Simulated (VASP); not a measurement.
# Mg4S (P2_1/m) in VASP: single point with PBE

Aim: the single point of Mg4S with PBE.

Everything below comes from runs of VASP 6.6.1. Logs are shortened: lines on timing, memory, paths and dates and some standing lists are left out, and cuts for length are marked.

## (1) The cell of the first run

The structure is monoclinic, space group P2_1/m (No. 11). Conventional cell: a = 6.488 Å, b = 5.273 Å, c = 6.807 Å, α = 90.00°, β = 105.13°, γ = 90.00°. Within 3.5 Å of Mg (site symmetry m) lie 1 S at 2.51 Å and 10 Mg at 2.98 to 3.50 Å. Mg (site symmetry m) has 1 S at 2.51 Å and 11 Mg at 2.98 to 3.83 Å within 3.9 Å. Within 3.6 Å of Mg (site symmetry m) lie 1 S at 2.58 Å and 9 Mg at 3.19 to 3.59 Å. Within 4.0 Å of Mg (site symmetry m) lie 3 S at 2.60 to 2.66 Å and 13 Mg at 3.20 to 3.93 Å. S (site symmetry m) has 6 Mg at 2.51 to 2.66 Å within 3.3 Å.

## (2) Single point, PBE

Input file INCAR:

```
ALGO = Normal ; EDIFF = 1E-6
ENCUT = 520 ; GGA = PE
ISIF = 2 ; ISMEAR = 0
LASPH = True ; LCHARG = False
LREAL = False ; LWAVE = False
NBANDS = 25 ; NELM = 60
PREC = Accurate ; SIGMA = 0.1
```

Input file KPOINTS:

```
k-points
0
Gamma
  6 8 6
```

Input file POSCAR:

```
Mg4S
1.0
    6.4877713786      0.0000000000     -0.0111590054
    0.0000000000      5.2729074819      0.0000000000
   -1.7653086212      0.0000000000      6.5746023731
Mg S
8 2
Direct
    0.8661965440      0.7500000000      0.0066573268
    0.1110415540      0.2500000000      0.5499087840
    0.1338034560      0.2500000000      0.9933426732
    0.8889584460      0.7500000000      0.4500912160
    0.3097373215      0.7500000000      0.8279090228
    0.6641747686      0.2500000000      0.6930150516
    0.6902626785      0.2500000000      0.1720909772
    0.3358252314      0.7500000000      0.3069849484
    0.3804707845      0.2500000000      0.3445974084
    0.6195292155      0.7500000000      0.6554025916
```

Potentials or basis: VASP PAW PBE potentials, release 64 (Mg, S).

Launch:

```
$ cat potpaw_PBE.64/Mg/POTCAR potpaw_PBE.64/S/POTCAR > POTCAR
$ mpirun -np 1 vasp_std > vasp.out
```

OUTCAR:

```text
EDIFF = 1E-6
   ENCUT = 520
   GGA = PE
   ISIF = 2
   ISMEAR = 0
   LASPH = True
   LREAL = False
   NELM = 60
   PREC = Accurate

 ion  position               nearest neighbor table
   1  0.866  0.750  0.007-  10 2.51   4 2.98   3 3.17   3 3.17   7 3.19   7 3.19   8 3.20   5 3.40
                             6 3.43   6 3.43   5 3.50
   2  0.111  0.250  0.550-   9 2.51   3 2.98   4 3.00   4 3.00   7 3.23   6 3.29   5 3.30   5 3.30
                             6 3.46   8 3.62   8 3.62
   3  0.134  0.250  0.993-   9 2.51   2 2.98   1 3.17   1 3.17   5 3.19   5 3.19   6 3.20   7 3.40
                             8 3.43   8 3.43   7 3.50
   4  0.889  0.750  0.450-  10 2.51   1 2.98   2 3.00   2 3.00   5 3.23   8 3.29   7 3.30   7 3.30
                             8 3.46   6 3.62   6 3.62
   5  0.310  0.750  0.828-  10 2.58   3 3.19   3 3.19   8 3.22   4 3.23   2 3.30   2 3.30   1 3.40
                             1 3.50   8 3.59
   6  0.664  0.250  0.693-   9 2.60  10 2.66  10 2.66   3 3.20   7 3.22   2 3.29   1 3.43   1 3.43
                             2 3.46   7 3.59   4 3.62   4 3.62
   7  0.690  0.250  0.172-   9 2.58   1 3.19   1 3.19   6 3.22   2 3.23   4 3.30   4 3.30   3 3.40
                             3 3.50   6 3.59
   8  0.336  0.750  0.307-  10 2.60   9 2.66   9 2.66   1 3.20   5 3.22   4 3.29   3 3.43   3 3.43
                             4 3.46   5 3.59   2 3.62   2 3.62
   9  0.380  0.250  0.345-   3 2.51   2 2.51   7 2.58   6 2.60   8 2.66   8 2.66
  10  0.620  0.750  0.655-   1 2.51   4 2.51   5 2.58   8 2.60   6 2.66   6 2.66

  LATTYP: Found a simple monoclinic cell.
 ALAT       =     6.4877809754
 B/A-ratio  =     0.8127443731
 C/A-ratio  =     1.0492762718
 COS(beta)  =    -0.2609799440

  Lattice vectors:

 A1 = (   6.4877713786,   0.0000000000,  -0.0111590054)
 A2 = (   0.0000000000,   5.2729074819,   0.0000000000)
 A3 = (  -1.7653086212,   0.0000000000,   6.5746023731)

Analysis of symmetry for initial positions (statically):
=====================================================================
 Subroutine PRICEL returns:
 Original cell was already a primitive cell.

 Routine SETGRP: Setting up the symmetry group for a
 simple monoclinic supercell.

 Subroutine GETGRP returns: Found  4 space group operations
 (whereof  2 operations were pure point group operations)
 out of a pool of  4 trial point group operations.

The static configuration has the point symmetry S_2 .
 The point group associated with its full space group is C_2h.

Analysis of symmetry for dynamics (positions and initial velocities):
=====================================================================
 Subroutine PRICEL returns:
 Original cell was already a primitive cell.

 Routine SETGRP: Setting up the symmetry group for a
 simple monoclinic supercell.

 Subroutine GETGRP returns: Found  4 space group operations
 (whereof  2 operations were pure point group operations)
 out of a pool of  4 trial point group operations.

The dynamic configuration has the point symmetry S_2 .
 The point group associated with its full space group is C_2h.

 Subroutine INISYM returns: Found  4 space group operations
 (whereof  2 operations are pure point group operations),
 and found     1 'primitive' translations

----------------------------------------------------------------------------------------

                                     Primitive cell

  volume of cell :     224.8095

  direct lattice vectors                    reciprocal lattice vectors
     6.487771379  0.000000000 -0.011159005     0.154207352  0.000000000  0.041405328
     0.000000000  5.272907482  0.000000000     0.000000000  0.189648691  0.000000000
    -1.765308621  0.000000000  6.574602373     0.000261735  0.000000000  0.152170730

  length of vectors
     6.487780975  5.272907482  6.807474634     0.159669372  0.189648691  0.152170955

  position of ions in fractional coordinates (direct lattice)
     0.866196544  0.750000000  0.006657327
     0.111041554  0.250000000  0.549908784
     0.133803456  0.250000000  0.993342673
     0.888958446  0.750000000  0.450091216
     0.309737322  0.750000000  0.827909023
     0.664174769  0.250000000  0.693015052
     0.690262678  0.250000000  0.172090977
     0.335825231  0.750000000  0.306984948
     0.380470784  0.250000000  0.344597408
     0.619529216  0.750000000  0.655402592

  ion indices of the primitive-cell ions
   primitive index   ion index
                 1           1
                 2           2
                 3           3
                 4           4
                 5           5
                 6           6
                 7           7
                 8           8
                 9           9
                10          10

----------------------------------------------------------------------------------------

 KPOINTS: k-points

Automatic generation of k-mesh.
 Grid dimensions read from file:
 generate k-points for:    6    8    6

 Generating k-lattice:

  Cartesian coordinates                     Fractional coordinates (reciprocal lattice)
     0.025701225  0.000000000  0.006900888     0.166666667  0.000000000 -0.000000000
     0.000000000  0.023706086  0.000000000     0.000000000  0.125000000  0.000000000
     0.000043622  0.000000000  0.025361788     0.000000000  0.000000000  0.166666667

  Length of vectors
     0.026611562  0.023706086  0.025361826

  Shift w.r.t. Gamma in fractional coordinates (k-lattice)
     0.000000000  0.000000000  0.000000000

 Subroutine IBZKPT returns following result:
 ===========================================

 Found    100 irreducible k-points:

 Following reciprocal coordinates:
            Coordinates               Weight
  0.000000  0.000000  0.000000      1.000000
  0.166667  0.000000  0.000000      2.000000
  0.333333  0.000000  0.000000      2.000000
  0.500000  0.000000  0.000000      1.000000
  0.000000  0.125000  0.000000      2.000000
  0.166667  0.125000  0.000000      4.000000
[... 16 lines left out ...]
  0.333333  0.000000  0.166667      2.000000
  0.500000  0.000000  0.166667      2.000000
 [... further k-points ...]
   k-points           NKPTS =    100   k-points in BZ     NKDIM =    100   number of bands    NBANDS=     25
   number of dos      NEDOS =    301   number of ions     NIONS =     10
   total plane-waves  NPLWV = 103680
   dimension x,y,z NGX =    48 NGY =   40 NGZ =   54
   dimension x,y,z NGXF=    96 NGYF=   80 NGZF=  108
   ions per type =               8   2
   NGX,Y,Z   is equivalent  to a cutoff of  12.30, 12.61, 13.19 a.u.
   NGXF,Y,Z  is equivalent  to a cutoff of  24.60, 25.22, 26.37 a.u.
 SYSTEM =  unknown system
   PREC   = accura    normal or accurate (medium, high low for compatibility)
   ISTART =      0    job   : 0-new  1-cont  2-samecut
   ICHARG =      2    charge: 1-file 2-atom 10-const
   ISPIN  =      1    spin polarized calculation?
   LNONCOLLINEAR =      F non collinear calculations
   LSORBIT =      F    spin-orbit coupling
   LASPH  =      T    aspherical Exc in radial PAW
   ENCUT  =  520.0 eV  38.22 Ry    6.18 a.u.  12.06  9.80 12.66*2*pi/ulx,y,z
   NELM   =     60;   NELMIN=  2; NELMDL= -5     # of ELM steps
   EDIFF  = 0.1E-05   stopping-criterion for ELM
   LREAL  =      F    real-space projection
   EDIFFG = 0.1E-04   stopping-criterion for IOM
   NSW    =      0    number of steps for IOM
   IBRION =     -1    ionic relax: 0-MD 1-quasi-New 2-CG
   NFREE  =      0    steps in history (QN), initial steepest desc. (CG)
   ISIF   =      2    stress and relaxation
   ISYM   =      2    0-nonsym 1-usesym 2-fastsym
   POTIM  = 0.5000    time-step for ionic-motion
   TEBEG  =    0.0;   TEEND  =   0.0 temperature during run
   PSTRESS=    0.0 pullay stress
   NELECT =      28.0000    total number of electrons
   NUPDOWN=      -1.0000    fix difference up-down
   EMIN   =  10.00;   EMAX   =-10.00  energy-range for DOS
   EFERMI =   0.00;   METHOD = LEGACY
   ISMEAR =     0;   SIGMA  =   0.10  broadening in eV -4-tet -1-fermi 0-gaus
   EFERMI_NEDOS =   21; number of points for ismear=-14 and -15
   IALGO  =     38    algorithm
   IMIX   =      4    mixing-type and parameters
     AMIX     =   0.40;   BMIX     =  1.00
     AMIX_MAG =   1.60;   BMIX_MAG =  1.00
  volume/ion in A,a.u.               =      22.48       151.71
  Fermi-wavevector in a.u.,A,eV,Ry     =   0.817566  1.544975  9.094320  0.668414
  Thomas-Fermi vector in A             =   1.928036
   LORBIT       =      0    0 simple, 1 ext, 2 COOP (PROOUT), +10 PAW based schemes
   GGA     = PE    functional components
   LHFCALC =     F    Hartree Fock is set to
   AEXX    =    0.0000 exact exchange contribution
   IVDW    =     0    specifies the selected vdW correction
   LEPSILON=     F    determine dielectric tensor
   LRPA    =     F    only Hartree local field effects (RPA)
 non-spin polarized calculation
 Gauss-broadening in eV      SIGMA  =   0.10
  energy-cutoff  :      520.00
  volume of cell :      224.81
 maximum number of plane-waves:      6096
   NGX = 25   NGY = 19   NGZ = 25

 number of electron      28.0000000 magnetization

 Free energy of the ion-electron system (eV)
  ---------------------------------------------------
  ext. energy  EPLUGINS =         0.00000000
  ---------------------------------------------------
  free energy    TOTEN  =       -23.86144390 eV

  energy without entropy =      -23.84856617  energy(sigma->0) =      -23.85500503

 E-fermi :   3.2720     XC(G=0):  -8.6179

 val. band max:        3.2705097650   @ k =   0.5000   0.2500   0.0000
 cond. band min:       3.2828382776   @ k =  -0.3333   0.1250   0.3333
 fundamental gap:      0.0123285126
 Fermi energy:         3.2720481530

 k-point     1 :       0.0000    0.0000    0.0000
  band No.  band energies     occupation
      1     -10.7733      2.00000
      2     -10.1164      2.00000
      3      -2.5528      2.00000
      4      -2.0469      2.00000
      5      -1.9016      2.00000
      6      -1.7383      2.00000
[... 17 lines left out ...]
     24       7.5507      0.00000
     25       7.5988      0.00000

 k-point     2 :       0.1667    0.0000    0.0000
  band No.  band energies     occupation
      1     -10.7689      2.00000
      2     -10.1186      2.00000
      3      -2.6648      2.00000
      4      -2.1902      2.00000
      5      -1.8856      2.00000
      6      -1.6212      2.00000
[... 17 lines left out ...]
     24       7.3182      0.00000
     25       7.4271      0.00000

 k-point     3 :       0.3333    0.0000    0.0000
  band No.  band energies     occupation
      1     -10.7599      2.00000
      2     -10.1232      2.00000
      3      -2.8989      2.00000
      4      -2.1313      2.00000
      5      -1.8521      2.00000
      6      -1.7101      2.00000
[... 17 lines left out ...]
     24       7.3236      0.00000
     25       7.3740      0.00000

 k-point     4 :       0.5000    0.0000    0.0000
  band No.  band energies     occupation
      1     -10.7553      2.00000
      2     -10.1256      2.00000
      3      -2.9979      2.00000
      4      -2.0235      2.00000
      5      -1.8345      2.00000
      6      -1.8245      2.00000
[... 17 lines left out ...]
     24       7.5349      0.00000
     25       7.6001      0.00000
[... 477 lines left out ...]
 k-point    22 :       0.1667    0.0000    0.1667
  band No.  band energies     occupation
      1     -10.7625      2.00000
      2     -10.1252      2.00000
      3      -2.5349      2.00000
      4      -2.3989      2.00000
      5      -1.8629      2.00000
      6      -1.8618      2.00000
[... 17 lines left out ...]
     24       6.9545      0.00000
     25       7.0939      0.00000

 k-point    23 :       0.3333    0.0000    0.1667
  band No.  band energies     occupation
      1     -10.7550      2.00000
      2     -10.1279      2.00000
      3      -2.8643      2.00000
      4      -2.2504      2.00000
      5      -1.9481      2.00000
      6      -1.8344      2.00000
[... 17 lines left out ...]
     24       7.2409      0.00000
     25       7.3567      0.00000

 k-point    24 :       0.5000    0.0000    0.1667
  band No.  band energies     occupation
      1     -10.7536      2.00000
      2     -10.1262      2.00000
      3      -3.0139      2.00000
      4      -2.1405      2.00000
      5      -1.9397      2.00000
      6      -1.8292      2.00000
[... 17 lines left out ...]
     24       7.1844      0.00000
     25       7.5329      0.00000

 [... further k-points ...]

------------------------ aborting loop because EDIFF is reached ----------------------------------------

  FORCE on cell =-STRESS in cart. coord.  units (eV):
  Direction    XX          YY          ZZ          XY          YZ          ZX
  --------------------------------------------------------------------------------------
  -------------------------------------------------------------------------------------
  Total       -0.1909330     -0.2011681     -0.1866865      0.0000000      0.0000000     -0.0154430
  in kB       -1.3607458     -1.4336894     -1.3304817      0.0000000      0.0000000     -0.1100593
  external PRESSURE =      -1.3749723 kB  Pullay stress =       0.0000000 kB

 VOLUME and BASIS-vectors are now :
 -----------------------------------------------------------------------------
  energy-cutoff  :      520.00
  volume of cell :      224.81
      direct lattice vectors                 reciprocal lattice vectors
     6.487771379  0.000000000 -0.011159005     0.154207352  0.000000000  0.041405328
     0.000000000  5.272907482  0.000000000     0.000000000  0.189648691  0.000000000
    -1.765308621  0.000000000  6.574602373     0.000261735  0.000000000  0.152170730

 POSITION                                       TOTAL-FORCE (eV/Angst)
 -----------------------------------------------------------------------------------
      5.60793      3.95468      0.03410        -0.003634     -0.000000     -0.001796
     -0.25035      1.31823      3.61419         0.002411      0.000000     -0.000983
     -0.88547      1.31823      6.52934         0.003634      0.000000      0.001796
      4.97281      3.95468      2.94925        -0.002411      0.000000      0.000983
      0.54799      3.95468      5.43972        -0.002788      0.000000      0.000446
      3.08563      1.31823      4.54889        -0.001675      0.000000      0.002168
      4.17447      1.31823      1.12373         0.002788      0.000000     -0.000446
      1.63683      3.95468      2.01456         0.001675      0.000000     -0.002168
      1.86009      1.31823      2.26135        -0.006287      0.000000     -0.001932
      2.86238      3.95468      4.30210         0.006287      0.000000      0.001932
 -----------------------------------------------------------------------------------
    total drift:                                0.000000     -0.000000     -0.000000

  FREE ENERGIE OF THE ION-ELECTRON SYSTEM (eV)
  ---------------------------------------------------
  free  energy   TOTEN  =       -23.8614438976 eV

  energy  without entropy=      -23.8485661673  energy(sigma->0) =      -23.85500503
```

Run time: 8.5 min. Hardware: 1 thread of Intel Xeon Platinum 8488C (Sapphire Rapids), shared host; peak memory 0.6 GiB.

What came out:

```yaml
Free_energy: -23.8614 eV
Pressure: -0.1 GPa
Largest_force: 0.007 eV/Å
Band_gap_on_the_k_mesh: zero (bands 14 and 15 overlap by 0.71 eV)
```

Forces in eV/Å, atoms in the order of the input:
```
Mg  -0.004  0.000 -0.002
Mg   0.002  0.000 -0.001
Mg   0.004  0.000  0.002
Mg  -0.002  0.000  0.001
Mg  -0.003  0.000  0.000
Mg  -0.002  0.000  0.002
Mg   0.003  0.000  0.000
Mg   0.002  0.000 -0.002
S   -0.006  0.000 -0.002
S    0.006  0.000  0.002
```

Caveat: semilocal functionals underestimate gaps, and a narrow one can read as zero.
